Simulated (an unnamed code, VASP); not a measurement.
## AgI in VASP and in the unnamed code

```xyz
4
Lattice="4.4754 0.0000 0.0000 -2.2377 3.8758 0.0000 0.0000 0.0000 7.3164" Properties=species:S:1:pos:R:3 pbc="T T T"
Ag    0.0000    2.5839    0.0179
Ag    2.2377    1.2919    3.6761
I     0.0000    2.5839    2.7616
I     2.2377    1.2919    6.4198
```

Change from the starting cell: equal strain along all axes, cell held, atoms relaxed: -4.5 %.

Alike in both runs: task relaxation of the atoms; functional PBE; k mesh 6 × 6 × 4; occupations gaussian, width 0.02 eV; no spin polarisation.

```csv
,VASP,unnamed code
version,VASP 6.6.1,unnamed code
potentials or method,"VASP PAW PBE potentials, release 64 (Ag, I)","scalar-relativistic, plane waves, PAW"
plane-wave cutoff (eV),450,420
valence electrons in the cell,36,72
```

```csv
,VASP,unnamed code,unnamed code less VASP
"gap on the k mesh at the Fermi level, each at its own relaxed structure (eV)",1.38,1.38,-0.003
```

VASP's potentials hold 36 valence electrons a cell and the unnamed code's 72, so a difference there can come from the potentials and not from the codes. The unnamed code's warnings: stress scf threshold loose.

Spin-orbit coupling is off throughout.

How long it took:

- unnamed code: 22 s of wall time on 1 thread of an Arm Neoverse V2, started by `dft run input.yaml --threads 1 --pin off --max-ram 2560MiB --backend cpu --events-out ev --progress --plain --runs-dir out`.

Each run was timed once on a host shared with other jobs, which can slow it. The unnamed code's time covers its whole relaxation, of 2 steps. The unnamed code was a development build. These times show the scale of the cost.
